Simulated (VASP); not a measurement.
# MoS2 (P6_3/mmc) in VASP: a series of runs, part 2 of 3

VASP 6.6.1. Earlier steps stand in the parts before.

## Step 3: Single point, PBEsol (18.77 Å³/atom)

INCAR reads:

```
PREC = Accurate
ENCUT = 520
EDIFF = 1E-7
ISMEAR = 1
SIGMA = 0.167
LREAL = False
LASPH = True
NELM = 60
ALGO = Normal
ISIF = 2
LWAVE = False
LCHARG = True
GGA = PS
LELF = True
LVHAR = True
NBANDS = 35
```

KPOINTS reads:

```
Automatic mesh
0
Gamma
  12 12 4
```

POSCAR reads:

```
MoS2
1.0
    3.1146167611      0.0000000000      0.0000000000
   -1.5573083806      2.6973372381      0.0000000000
    0.0000000000      0.0000000000     13.4031303079
Mo S
2 4
Direct
    0.3333333333      0.6666666667      0.2500000000
    0.6666666667      0.3333333333      0.7500000000
    0.3333333333      0.6666666667      0.6259932117
    0.6666666667      0.3333333333      0.1259932117
    0.3333333333      0.6666666667      0.8740067883
    0.6666666667      0.3333333333      0.3740067883
```

Potentials or basis: VASP PAW PBE potentials, release 64 (Mo_sv, S).

The run is started by

```
> cat potpaw_PBE.64/Mo_sv/POTCAR potpaw_PBE.64/S/POTCAR > POTCAR
> mpirun -np 1 vasp_std > vasp.out
```

OUTCAR:

```text
PREC = Accurate
   ENCUT = 520
   EDIFF = 1E-7
   ISMEAR = 1
   LREAL = False
   LASPH = True
   NELM = 60
   ISIF = 2
   GGA = PS

 ion  position               nearest neighbor table
   1  0.333  0.667  0.250-   4 2.45   6 2.45   4 2.45   6 2.45   4 2.45   6 2.45
   2  0.667  0.333  0.750-   3 2.45   5 2.45   3 2.45   5 2.45   3 2.45   5 2.45
   3  0.333  0.667  0.626-   2 2.45   2 2.45   2 2.45
   4  0.667  0.333  0.126-   1 2.45   1 2.45   1 2.45
   5  0.333  0.667  0.874-   2 2.45   2 2.45   2 2.45
   6  0.667  0.333  0.374-   1 2.45   1 2.45   1 2.45

  LATTYP: Found a hexagonal cell.
 ALAT       =     3.1146167611
 C/A-ratio  =     4.3033000000

  Lattice vectors:

 A1 = (   3.1146167611,   0.0000000000,   0.0000000000)
 A2 = (  -1.5573083806,   2.6973372381,   0.0000000000)
 A3 = (   0.0000000000,   0.0000000000,  13.4031303079)

Analysis of symmetry for initial positions (statically):
=====================================================================
 Subroutine PRICEL returns:
 Original cell was already a primitive cell.

 Routine SETGRP: Setting up the symmetry group for a
 hexagonal supercell.

 Subroutine GETGRP returns: Found 24 space group operations
 (whereof 12 operations were pure point group operations)
 out of a pool of 24 trial point group operations.

The static configuration has the point symmetry D_3d.
 The point group associated with its full space group is D_6h.

Analysis of symmetry for dynamics (positions and initial velocities):
=====================================================================
 Subroutine PRICEL returns:
 Original cell was already a primitive cell.

 Routine SETGRP: Setting up the symmetry group for a
 hexagonal supercell.

 Subroutine GETGRP returns: Found 24 space group operations
 (whereof 12 operations were pure point group operations)
 out of a pool of 24 trial point group operations.

The dynamic configuration has the point symmetry D_3d.
[... 131 lines left out ...]
  Thomas-Fermi vector in A             =   2.398654
   LORBIT       =      0    0 simple, 1 ext, 2 COOP (PROOUT), +10 PAW based schemes
   GGA     = PS    functional components
   LHFCALC =     F    Hartree Fock is set to
   AEXX    =    0.0000 exact exchange contribution
   IVDW    =     0    specifies the selected vdW correction
   LEPSILON=     F    determine dielectric tensor
   LRPA    =     F    only Hartree local field effects (RPA)
 non-spin polarized calculation
 Methfessel and Paxton  Order N= 1 SIGMA  =   0.17
  energy-cutoff  :      520.00
  volume of cell :      112.60
 maximum number of plane-waves:      3060
 NGX is ok and might be reduce to    24

 number of electron      52.0000003 magnetization

 Free energy of the ion-electron system (eV)
  ---------------------------------------------------
  ext. energy  EPLUGINS =         0.00000000
  ---------------------------------------------------
  free energy    TOTEN  =       -46.56875451 eV

  energy without entropy =      -46.57243134  energy(sigma->0) =      -46.56998012

 E-fermi :   6.2514     XC(G=0): -10.6783

 val. band max:        6.2510693008   @ k =   0.3333   0.3333   0.0000
 cond. band min:       7.4070821645   @ k =   0.1667   0.1667   0.0000
 fundamental gap:      1.1560128637
 Fermi energy:         6.2514259768

 k-point     1 :       0.0000    0.0000    0.0000
  band No.  band energies     occupation
      1     -54.6029      2.00000
      2     -54.6029      2.00000
      3     -28.7979      2.00000
      4     -28.7979      2.00000
      5     -28.4895      2.00000
      6     -28.4895      2.00000
[... 901 lines left out ...]
     34      10.1529      0.00000
     35      13.3072      0.00000

 [... further k-points ...]

------------------------ aborting loop because EDIFF is reached ----------------------------------------

  FORCE on cell =-STRESS in cart. coord.  units (eV):
  Direction    XX          YY          ZZ          XY          YZ          ZX
  --------------------------------------------------------------------------------------
  -------------------------------------------------------------------------------------
  Total       -1.9068366     -1.9068366    -10.9637014      0.0000000     -0.0000000      0.0000000
  in kB      -27.1317598    -27.1317598   -155.9989508      0.0000000     -0.0000000      0.0000000
  external PRESSURE =     -70.0874902 kB  Pullay stress =       0.0000000 kB

 VOLUME and BASIS-vectors are now :
 -----------------------------------------------------------------------------
  energy-cutoff  :      520.00
  volume of cell :      112.60
      direct lattice vectors                 reciprocal lattice vectors
     3.114616761  0.000000000  0.000000000     0.321066788  0.185367997  0.000000000
    -1.557308381  2.697337238  0.000000000     0.000000000  0.370735993  0.000000000
     0.000000000  0.000000000 13.403130308     0.000000000  0.000000000  0.074609437

 POSITION                                       TOTAL-FORCE (eV/Angst)
 -----------------------------------------------------------------------------------
     -0.00000      1.79822      3.35078         0.000000     -0.000000      0.000000
      1.55731      0.89911     10.05235        -0.000000      0.000000      0.000000
     -0.00000      1.79822      8.39027        -0.000000     -0.000000      1.587438
      1.55731      0.89911      1.68870        -0.000000      0.000000      1.587438
     -0.00000      1.79822     11.71443        -0.000000     -0.000000     -1.587438
      1.55731      0.89911      5.01286        -0.000000      0.000000     -1.587438
 -----------------------------------------------------------------------------------
    total drift:                               -0.000000      0.000000     -0.000000

  FREE ENERGIE OF THE ION-ELECTRON SYSTEM (eV)
  ---------------------------------------------------
  free  energy   TOTEN  =       -46.5687545103 eV

  energy  without entropy=      -46.5724313430  energy(sigma->0) =      -46.56998012
```

Wall time 5.4 min (1 thread of Intel Xeon 8259CL, shared host); peak memory 0.31 GiB.

Results:

* Free energy: -46.5688 eV
* Pressure: -7.0 GPa
* Largest force: 1.587 eV/Å
* Band gap on the k mesh: 1.16 eV (least direct gap 1.97 eV)

Forces on the atoms (eV/Å):
```
Mo   0.000  0.000  0.000
Mo   0.000  0.000  0.000
S    0.000  0.000  1.587
S    0.000  0.000  1.587
S    0.000  0.000 -1.587
S    0.000  0.000 -1.587
```

Caveat: the stress differs along the axes, from -16 to -3 GPa; the PAW data sets were made with another functional, which shifts forces and pressure a little; this functional lacks dispersion, which binds layers or chains, so the pressure and a relaxed spacing across them are unreliable. A k mesh can miss the band edges.

## Step 4: Single point, PBEsol (19.20 Å³/atom)

This run uses another cell than the first one, of 19.20 Å³/atom.

INCAR reads:

```
SYSTEM = MoS2
PREC     = Accurate       ! precision mode
ENCUT    = 520            ! plane-wave cutoff, eV
EDIFF    = 1E-7           ! SCF threshold, eV
ISMEAR   = 1              ! smearing method
SIGMA    = 0.125          ! smearing width, eV
LREAL    = .False.        ! projectors in reciprocal space
LASPH    = .True.         ! aspherical terms in the spheres
NELM     = 60             ! most SCF steps
ALGO     = Normal         ! electronic algorithm
ISIF     = 2              ! what is computed and relaxed
LWAVE    = .False.        ! write WAVECAR
LCHARG   = .False.        ! write CHGCAR
GGA      = PS             ! functional
NBANDS   = 35             ! bands
```

KPOINTS reads:

```
regular mesh
0
Gamma
  12 12 4
  0 0 0
```

POSCAR, as its differences from that of step 3:

```diff
@@ -2,5 +2,5 @@
 1.0
-    3.1146167611      0.0000000000      0.0000000000
-   -1.5573083806      2.6973372381      0.0000000000
-    0.0000000000      0.0000000000     13.4031303079
+    3.0630020574      0.0000000000      0.0000000000
+   -1.5315010287      2.6526375936      0.0000000000
+    0.0000000000      0.0000000000     14.1761861222
 Mo S
```

The run is started by

```
> cat potpaw_PBE.64/Mo_sv/POTCAR potpaw_PBE.64/S/POTCAR > POTCAR
> mpirun -np 1 vasp_std > vasp.out
```

Run time: 7.7 min. Hardware: 1 thread of Intel Xeon 8259CL, shared host; peak memory 0.35 GiB.

The run converged. Its results:

| Item | Value |
| --- | --- |
| Free energy | -45.7761 eV |
| Pressure | -9.8 GPa |
| Largest force | 2.640 eV/Å |
| Band gap on the k mesh | 0.86 eV (least direct gap 1.50 eV) |

Forces on the atoms (eV/Å):
```
Mo   0.000  0.000  0.000
Mo   0.000  0.000  0.000
S    0.000  0.000  2.640
S    0.000  0.000  2.640
S    0.000  0.000 -2.640
S    0.000  0.000 -2.640
```

Stress tensor (GPa, compression positive):
```
 -1.42   0.00   0.00
  0.00  -1.42   0.00
  0.00   0.00 -26.52
```

Levels at points of the mesh, in eV from the valence-band top:
| k point | band 22 | band 23 | band 24 | band 25 | band 26 | band 27 | band 28 | band 29 | band 30 | band 31 |
| --- | --- | --- | --- | --- | --- | --- | --- | --- | --- | --- |
| (0.00, 0.00, 0.00) | -0.69 | -0.60 | -0.60 | -0.59 | -0.59 | 2.74 | 2.74 | 2.78 | 2.78 | 2.89 |
| (0.50, 0.00, 0.00) | -2.43 | -0.95 | -0.90 | -0.38 | -0.31 | 2.48 | 2.73 | 2.74 | 2.75 | 3.06 |
| (0.00, 0.00, 0.50) | -0.92 | -0.60 | -0.60 | -0.60 | -0.60 | 2.76 | 2.76 | 2.76 | 2.76 | 2.89 |
| (0.50, 0.00, 0.50) | -2.44 | -0.92 | -0.92 | -0.35 | -0.35 | 2.61 | 2.61 | 2.73 | 2.73 | 3.34 |

Caveat: the stress differs along the axes, from -27 to -1 GPa; the PAW data sets were made with another functional, which shifts forces and pressure a little; this functional lacks dispersion, which binds layers or chains, so the pressure and a relaxed spacing across them are unreliable. A k mesh can miss the band edges.

(Continued in part 3 of 3.)
